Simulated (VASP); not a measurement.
# HoMoN2 (P-3m1) in VASP: single point with PBE

Aim: the single point of HoMoN2 with PBE.

Program: VASP 6.6.1. These are calculated values, not measurements. Logs are shortened: lines on timing, memory, paths and dates and some standing lists are left out, and cuts for length are marked.

## 1. The cell of the first run

It takes space group P-3m1 (No. 164, trigonal). Conventional cell: a = 3.087 Å, b = 3.087 Å, c = 5.823 Å, α = 90.00°, β = 90.00°, γ = 120.00°. Ho (site symmetry -3m) has 6 N at 2.43 Å and 2 Mo at 2.91 Å and 6 Ho at 3.09 Å within 3.2 Å. Mo (site symmetry -3m) has 6 N at 2.18 Å and 2 Ho at 2.91 Å and 6 Mo at 3.09 Å within 3.1 Å. N (site symmetry 3m) has 3 Mo at 2.18 Å and 3 Ho at 2.43 Å within 2.9 Å.

The cell was generated, and may not be a known phase.

## 2. Single point, PBE, collinear spin

INCAR

```
  PREC = Accurate
  ENCUT = 600
  EDIFF = 1E-6
  ISMEAR = 0
  SIGMA = 0.15
  LREAL = F
  LASPH = T
  NELM = 200
  ALGO = Normal
  ISIF = 2
  LWAVE = F
  LCHARG = F
  ISPIN = 2
  MAGMOM = 0 1 0 0
  LORBIT = 11
  LMAXMIX = 6
  GGA = PE
  NBANDS = 28
  GGA_COMPAT = F
```

KPOINTS

```
Automatic mesh
0
Gamma
  4 4 3
```

POSCAR

```
HoMoN2
1.0
    3.0869459337     -0.0000000023      0.0000000000
   -1.5434729649      2.6733735999      0.0000000000
    0.0000000000      0.0000000000      5.8229343682
Ho Mo N
1 1 2
Direct
    0.0000000000      0.0000000000      0.0000000000
    0.0000000000      0.0000000000      0.5000000000
    0.3333333333      0.6666666667      0.2844198105
    0.6666666667      0.3333333333      0.7155801895
```

Potentials or basis: VASP PAW PBE potentials, release 64 (Ho_3, Mo_sv, N), 4f in core.

Run with:

```bash
cat potpaw_PBE.64/Ho_3/POTCAR potpaw_PBE.64/Mo_sv/POTCAR potpaw_PBE.64/N/POTCAR > POTCAR
mpirun -np 1 vasp_std > vasp.out
```

OUTCAR:

```text
PREC = Accurate
   ENCUT = 600
   EDIFF = 1E-6
   ISMEAR = 0
   LREAL = F
   LASPH = T
   NELM = 200
   ISIF = 2
   ISPIN = 2
   LORBIT = 11
   GGA = PE

 ion  position               nearest neighbor table
   1  0.000  0.000  0.000-   3 2.43   4 2.43   4 2.43   3 2.43   4 2.43   3 2.43   2 2.91   2 2.91

   2  0.000  0.000  0.500-   3 2.18   4 2.18   4 2.18   3 2.18   4 2.18   3 2.18   1 2.91   1 2.91

   3  0.333  0.667  0.284-   2 2.18   2 2.18   2 2.18   1 2.43   1 2.43   1 2.43
   4  0.667  0.333  0.716-   2 2.18   2 2.18   2 2.18   1 2.43   1 2.43   1 2.43

  LATTYP: Found a hexagonal cell.
 ALAT       =     3.0869459337
 C/A-ratio  =     1.8863091526

  Lattice vectors:

 A1 = (   3.0869459337,  -0.0000000023,   0.0000000000)
 A2 = (  -1.5434729649,   2.6733735999,   0.0000000000)
 A3 = (   0.0000000000,   0.0000000000,   5.8229343682)

Analysis of symmetry for initial positions (statically):
=====================================================================
 Subroutine PRICEL returns:
 Original cell was already a primitive cell.

 Routine SETGRP: Setting up the symmetry group for a
 hexagonal supercell.

 Subroutine GETGRP returns: Found 12 space group operations
 (whereof 12 operations were pure point group operations)
 out of a pool of 24 trial point group operations.

The static configuration has the point symmetry D_3d.

Analysis of symmetry for dynamics (positions and initial velocities):
=====================================================================
 Subroutine PRICEL returns:
 Original cell was already a primitive cell.

 Routine SETGRP: Setting up the symmetry group for a
 hexagonal supercell.

 Subroutine GETGRP returns: Found 12 space group operations
 (whereof 12 operations were pure point group operations)
 out of a pool of 24 trial point group operations.

The dynamic configuration has the point symmetry D_3d.

Analysis of structural, dynamic, and magnetic symmetry:
=====================================================================
 Subroutine PRICEL returns:
 Original cell was already a primitive cell.

 Routine SETGRP: Setting up the symmetry group for a
 hexagonal supercell.

 Subroutine GETGRP returns: Found 12 space group operations
 (whereof 12 operations were pure point group operations)
 out of a pool of 24 trial point group operations.

The overall configuration has the point symmetry D_3d.

 Subroutine INISYM returns: Found 12 space group operations
 (whereof 12 operations are pure point group operations),
 and found     1 'primitive' translations

----------------------------------------------------------------------------------------

                                     Primitive cell

  volume of cell :      48.0541

  direct lattice vectors                    reciprocal lattice vectors
     3.086945934 -0.000000002  0.000000000     0.323944773  0.187029602  0.000000000
    -1.543472965  2.673373600  0.000000000     0.000000000  0.374059204  0.000000000
     0.000000000  0.000000000  5.822934368     0.000000000  0.000000000  0.171734719

  length of vectors
     3.086945934  3.086945934  5.822934368     0.374059204  0.374059204  0.171734719

  position of ions in fractional coordinates (direct lattice)
     0.000000000  0.000000000  0.000000000
     0.000000000  0.000000000  0.500000000
     0.333333333  0.666666667  0.284419810
     0.666666667  0.333333333  0.715580190

  ion indices of the primitive-cell ions
   primitive index   ion index
                 1           1
                 2           2
                 3           3
                 4           4

----------------------------------------------------------------------------------------

 KPOINTS: Automatic mesh

Automatic generation of k-mesh.
 Grid dimensions read from file:
 generate k-points for:    4    4    3

 Generating k-lattice:

  Cartesian coordinates                     Fractional coordinates (reciprocal lattice)
     0.080986193  0.046757400  0.000000000     0.250000000  0.000000000  0.000000000
     0.000000000  0.093514801  0.000000000     0.000000000  0.250000000  0.000000000
     0.000000000  0.000000000  0.057244906     0.000000000  0.000000000  0.333333333

  Length of vectors
     0.093514801  0.093514801  0.057244906

  Shift w.r.t. Gamma in fractional coordinates (k-lattice)
     0.000000000  0.000000000  0.000000000

 Subroutine IBZKPT returns following result:
 ===========================================

 Found      9 irreducible k-points:

 Following reciprocal coordinates:
            Coordinates               Weight
  0.000000  0.000000  0.000000      1.000000
  0.250000  0.000000  0.000000      6.000000
  0.500000  0.000000  0.000000      3.000000
  0.250000  0.250000  0.000000      6.000000
  0.000000  0.000000  0.333333      2.000000
  0.250000  0.000000  0.333333      6.000000
  0.000000  0.250000  0.333333      6.000000
  0.500000  0.000000  0.333333      6.000000
  0.250000  0.250000  0.333333     12.000000
   k-points           NKPTS =      9   k-points in BZ     NKDIM =      9   number of bands    NBANDS=     28
   number of dos      NEDOS =    301   number of ions     NIONS =      4
   total plane-waves  NPLWV =  37632
   dimension x,y,z NGX =    28 NGY =   28 NGZ =   48
   dimension x,y,z NGXF=    56 NGYF=   56 NGZF=   96
   ions per type =               1   1   2
   NGX,Y,Z   is equivalent  to a cutoff of  15.08, 15.08, 13.70 a.u.
   NGXF,Y,Z  is equivalent  to a cutoff of  30.16, 30.16, 27.41 a.u.
 SYSTEM =  unknown system
   PREC   = accura    normal or accurate (medium, high low for compatibility)
   ISTART =      0    job   : 0-new  1-cont  2-samecut
   ICHARG =      2    charge: 1-file 2-atom 10-const
   ISPIN  =      2    spin polarized calculation?
   LNONCOLLINEAR =      F non collinear calculations
   LSORBIT =      F    spin-orbit coupling
   LASPH  =      T    aspherical Exc in radial PAW
   ENCUT  =  600.0 eV  44.10 Ry    6.64 a.u.   6.17  6.17 11.63*2*pi/ulx,y,z
   NELM   =    200;   NELMIN=  2; NELMDL= -5     # of ELM steps
   EDIFF  = 0.1E-05   stopping-criterion for ELM
   LREAL  =      F    real-space projection
   EDIFFG = 0.1E-04   stopping-criterion for IOM
   NSW    =      0    number of steps for IOM
   IBRION =     -1    ionic relax: 0-MD 1-quasi-New 2-CG
   NFREE  =      0    steps in history (QN), initial steepest desc. (CG)
   ISIF   =      2    stress and relaxation
   ISYM   =      2    0-nonsym 1-usesym 2-fastsym
   POTIM  = 0.5000    time-step for ionic-motion
   TEBEG  =    0.0;   TEEND  =   0.0 temperature during run
   PSTRESS=    0.0 pullay stress
   NELECT =      33.0000    total number of electrons
   NUPDOWN=      -1.0000    fix difference up-down
   EMIN   =  10.00;   EMAX   =-10.00  energy-range for DOS
   EFERMI =   0.00;   METHOD = LEGACY
   ISMEAR =     0;   SIGMA  =   0.15  broadening in eV -4-tet -1-fermi 0-gaus
   EFERMI_NEDOS =   21; number of points for ismear=-14 and -15
   IALGO  =     38    algorithm
   IMIX   =      4    mixing-type and parameters
     AMIX     =   0.40;   BMIX     =  1.00
     AMIX_MAG =   1.60;   BMIX_MAG =  1.00
  volume/ion in A,a.u.               =      12.01        81.07
  Fermi-wavevector in a.u.,A,eV,Ry     =   1.444339  2.729406 28.383339  2.086117
  Thomas-Fermi vector in A             =   2.562646
   LORBIT       =     11    0 simple, 1 ext, 2 COOP (PROOUT), +10 PAW based schemes
   GGA     = PE    functional components
   LHFCALC =     F    Hartree Fock is set to
   AEXX    =    0.0000 exact exchange contribution
   IVDW    =     0    specifies the selected vdW correction
   LEPSILON=     F    determine dielectric tensor
   LRPA    =     F    only Hartree local field effects (RPA)
 spin polarized calculation
 Gauss-broadening in eV      SIGMA  =   0.15
  energy-cutoff  :      600.00
  volume of cell :       48.05
 maximum number of plane-waves:      1619
 NGX is ok and might be reduce to    28
   NGX = 13   NGY = 13   NGZ = 23

 number of electron      32.9999998 magnetization      -0.0050785

 number of electron      32.9999998 magnetization       0.0002919

 Free energy of the ion-electron system (eV)
  ---------------------------------------------------
  ext. energy  EPLUGINS =         0.00000000
  ---------------------------------------------------
  free energy    TOTEN  =       -34.81281884 eV

  energy without entropy =      -34.79295621  energy(sigma->0) =      -34.80288752

 E-fermi :   8.6025     XC(G=0): -12.6008

 val. band max:        8.3899146831   @ k =   0.5000   0.0000   0.3333
 cond. band min:       8.6278220552   @ k =   0.2500   0.0000   0.0000
 fundamental gap:      0.2379073721
 Fermi energy:         8.6025406811

 spin component 1

 k-point     1 :       0.0000    0.0000    0.0000
  band No.  band energies     occupation
      1     -53.4491      1.00000
      2     -27.4081      1.00000
      3     -27.3924      1.00000
      4     -27.3924      1.00000
      5     -15.1344      1.00000
      6     -14.1539      1.00000
[... 20 lines left out ...]
     27      15.9363      0.00000
[... 225 lines left out ...]
      5     -15.6219      1.00000
      6     -14.9342      1.00000
[... 20 lines left out ...]
     27      19.6618      0.00000
     28      20.6431      0.00000
 Fermi energy:         8.6025406811

 spin component 2

 k-point     1 :       0.0000    0.0000    0.0000
  band No.  band energies     occupation
      1     -53.4491      1.00000
      2     -27.4080      1.00000
      3     -27.3923      1.00000
      4     -27.3923      1.00000
      5     -15.1343      1.00000
      6     -14.1539      1.00000
[... 20 lines left out ...]
     27      15.9363      0.00000
[... 226 lines left out ...]
      6     -14.9342      1.00000
[... 20 lines left out ...]
     27      19.6618      0.00000
     28      20.6476      0.00000

------------------------ aborting loop because EDIFF is reached ----------------------------------------

  FORCE on cell =-STRESS in cart. coord.  units (eV):
  Direction    XX          YY          ZZ          XY          YZ          ZX
  --------------------------------------------------------------------------------------
  -------------------------------------------------------------------------------------
  Total        0.2773609      0.2773609      0.4538843     -0.0000000      0.0000000     -0.0000000
  in kB        9.2475178      9.2475178     15.1330044     -0.0000000      0.0000000     -0.0000000
  external PRESSURE =      11.2093467 kB  Pullay stress =       0.0000000 kB

 VOLUME and BASIS-vectors are now :
 -----------------------------------------------------------------------------
  energy-cutoff  :      600.00
  volume of cell :       48.05
      direct lattice vectors                 reciprocal lattice vectors
     3.086945934 -0.000000002  0.000000000     0.323944773  0.187029602  0.000000000
    -1.543472965  2.673373600  0.000000000     0.000000000  0.374059204  0.000000000
     0.000000000  0.000000000  5.822934368     0.000000000  0.000000000  0.171734719

 POSITION                                       TOTAL-FORCE (eV/Angst)
 -----------------------------------------------------------------------------------
      0.00000      0.00000      0.00000        -0.000000      0.000000     -0.000000
      0.00000      0.00000      2.91147        -0.000000      0.000000     -0.000000
      0.00000      1.78225      1.65616        -0.000000     -0.000000      0.008733
      1.54347      0.89112      4.16678         0.000000     -0.000000     -0.008733
 -----------------------------------------------------------------------------------
    total drift:                               -0.000000      0.000000      0.000000

  FREE ENERGIE OF THE ION-ELECTRON SYSTEM (eV)
  ---------------------------------------------------
  free  energy   TOTEN  =       -34.8128188370 eV

  energy  without entropy=      -34.7929562101  energy(sigma->0) =      -34.80288752

 total charge

# of ion       s       p       d       tot
------------------------------------------
    1        0.418   6.917   1.722   9.057
    2        2.289   6.222   3.807  12.319
    3        1.243   2.427   0.000   3.670
    4        1.243   2.427   0.000   3.670
--------------------------------------------------
tot          5.193  17.993   5.529  28.715

 magnetization (x)

# of ion       s       p       d       tot
------------------------------------------
    1        0.000  -0.000  -0.000   0.000
    2        0.000   0.000   0.000   0.000
    3        0.000  -0.000   0.000  -0.000
    4        0.000  -0.000   0.000  -0.000
--------------------------------------------------
tot          0.000  -0.000   0.000   0.000
```

Run time: 19 s. Hardware: 1 thread of Intel Xeon 6975P-C (Granite Rapids), shared host; peak memory 0.23 GiB.

What came out:

```
Free energy                                           : -34.8128 eV
Pressure                                              : 1.1 GPa
Largest force                                         : 0.009 eV/Å
Net moment                                            : 0.00 μB per cell
Valence electrons inside the program's atomic spheres : Ho 9.06; Mo 12.32; N 3.67
```

Forces in eV/Å, atoms in the order of the input:
```
Ho   0.000  0.000  0.000
Mo   0.000  0.000  0.000
N    0.000  0.000  0.009
N    0.000  0.000 -0.009
```

Stress tensor (GPa, compression positive):
```
0.92 0.00 0.00
0.00 0.92 0.00
0.00 0.00 1.51
```

Caveat: the k points lie up to 0.59 Å⁻¹ apart; the magnetic or orbital state may not be the lowest; the moments typed at the start vanished in this run; spin-orbit coupling is left out, which moves the levels of the heavy elements; the 4f electrons are frozen in the core, so they carry no moment and show no levels.
